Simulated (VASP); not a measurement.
Runs of VASP 6.6.1 on Si. The structure is that of space group P6_3/mmc (No. 194), or close to it. The cells are those of the table. This isn't the form of Si at room conditions, which is diamond.

```csv
cell,gap on the mesh (eV),pressure (GPa)
"a = 2.377, b = 2.377, c = 4.038 Å, angles 90.0, 90.0, 120.0°, 2 atoms",none,(b)
"a = 2.476, b = 2.476, c = 4.207 Å, angles 90.0, 90.0, 120.0°, 2 atoms",none,38.9
"a = 2.411, b = 2.411, c = 4.096 Å, angles 90.0, 90.0, 120.0°, 2 atoms",none,61.8
"a = 2.342, b = 2.342, c = 3.979 Å, angles 90.0, 90.0, 120.0°, 2 atoms",none,(a)
"a = 2.508, b = 2.508, c = 4.260 Å, angles 90.0, 90.0, 120.0°, 2 atoms",none,30.2
```

Alike in all rows: task single point; level PBE; potentials or basis VASP PAW PBE potentials, release 64 (Si); no spin polarisation; k mesh 13 × 13 × 7; cutoff (eV) 500; smearing gaussian 0.1 eV.

Problem. Estimate the missing entries.

Solution. (a) 95.3; (b) 77.0.

Caveats: the cell stands under pressure.

A gap of «none» marks levels without a gap at the run's occupations.

Time and hardware: 5 timed runs behind this (PBE single point; inputs of 2 atoms) took 8.2 to 8.8 s of wall time each (median 8.5 s), on one MPI rank of AMD EPYC 7R13 (Zen 3). Launch command: `mpirun -np 1 vasp_std > vasp.out`. The hosts were shared, so the times are rough.
